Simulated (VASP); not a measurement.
Input of a VASP 6.6.1 run:

Contents of INCAR:

```
PREC = Accurate
ENCUT = 560
EDIFF = 1E-6
ISMEAR = 0
SIGMA = 0.15
LREAL = False
LASPH = True
NELM = 120
ALGO = Normal
ISIF = 2
LWAVE = False
LCHARG = False
NBANDS = 14
GGA_COMPAT = False
```

The input KPOINTS:

```
regular mesh
0
Gamma
  22 22 22
```

The input POSCAR:

```
Ir
1.0
    0.0000000000      2.0738013558      1.5227923356
    2.0738013558      0.0000000000      1.5227923356
    2.0738013558      2.0738013558      0.0000000000
Ir
1
Direct
    0.0000000000      0.0000000000      0.0000000000
```

Potentials or basis: VASP PAW LDA potentials, release 64 (Ir_sv_GW).

Command:

```bash
$ cat potpaw_LDA.64/Ir_sv_GW/POTCAR > POTCAR
$ mpirun -np 1 vasp_std > vasp.out
```

Q: What does it give for the band gap on the k mesh?

A: Zero (an odd number of electrons rules out a gap without spin polarisation).

Q: What does it give for the pressure?

A: 39.2 GPa.

Stress tensor (GPa, compression positive):
```
28.92  0.00  0.00
 0.00 28.92  0.00
 0.00  0.00 59.64
```

Caveat: the stress differs along the axes, from 29 to 60 GPa; spin-orbit coupling is left out, which moves the levels of the heavy elements.

Time and hardware: the LDA single point behind this took 2.2 min (wall time) on one MPI rank of AMD EPYC 7R13 (Zen 3). The host was shared with other jobs, which can slow a run.
